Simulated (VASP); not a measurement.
Here is a VASP 6.6.1 calculation.

POSCAR

```
BN
1.0
    0.0000000000      1.8048245542      1.8048245542
    1.8048245542      0.0000000000      1.8048245542
    1.8048245542      1.8048245542      0.0000000000
B N
1 1
Direct
    0.0000000000      0.0000000000      0.0000000000
    0.2500000000      0.2500000000      0.2500000000
```

The input INCAR.step1:

```
PREC = Accurate
ENCUT = 1460
ISMEAR = 0
SIGMA = 0.01
LREAL = F
LASPH = T
NELM = 120
NBANDS = 11
GGA = PE
ALGO = Normal
EDIFF = 1E-5
LWAVE = T
LCHARG = F
GGA_COMPAT = F
```

The input INCAR.step2:

```
PREC = Accurate
ENCUT = 1460
EDIFF = 1E-6
ISMEAR = 0
SIGMA = 0.01
LREAL = F
LASPH = T
NELM = 120
ALGO = Normal
ISIF = 2
LWAVE = F
LCHARG = F
METAGGA = R2SCAN
LMIXTAU = T
NBANDS = 11
ISTART = 1
GGA_COMPAT = F
```

KPOINTS

```
regular mesh
0
Gamma
  4 4 4
```

Potentials or basis: VASP PAW PBE potentials, release 64 (B_h, N_h).

Launch:

```bash
$ cat potpaw_PBE.64/B_h/POTCAR potpaw_PBE.64/N_h/POTCAR > POTCAR
$ cp INCAR.step1 INCAR
$ mpirun -np 1 vasp_std > vasp.out
$ cp INCAR.step2 INCAR
$ mpirun -np 1 vasp_std > vasp.out
```

Estimate the pressure.

0.2 GPa.

Estimate the band gap on the k mesh.

4.97 eV (least direct gap 9.55 eV).

Caveat: the k points lie up to 0.75 Å⁻¹ apart; the PAW data sets were made with another functional, which shifts forces and pressure a little. r2SCAN opens gaps a little over a GGA but as a rule still falls short of measured ones.

Run time: the r2SCAN single point behind this (2 atoms in its input) took 21 s of wall time on one MPI rank of AMD EPYC 7R13 (Zen 3). The host was shared, so the time is rough.
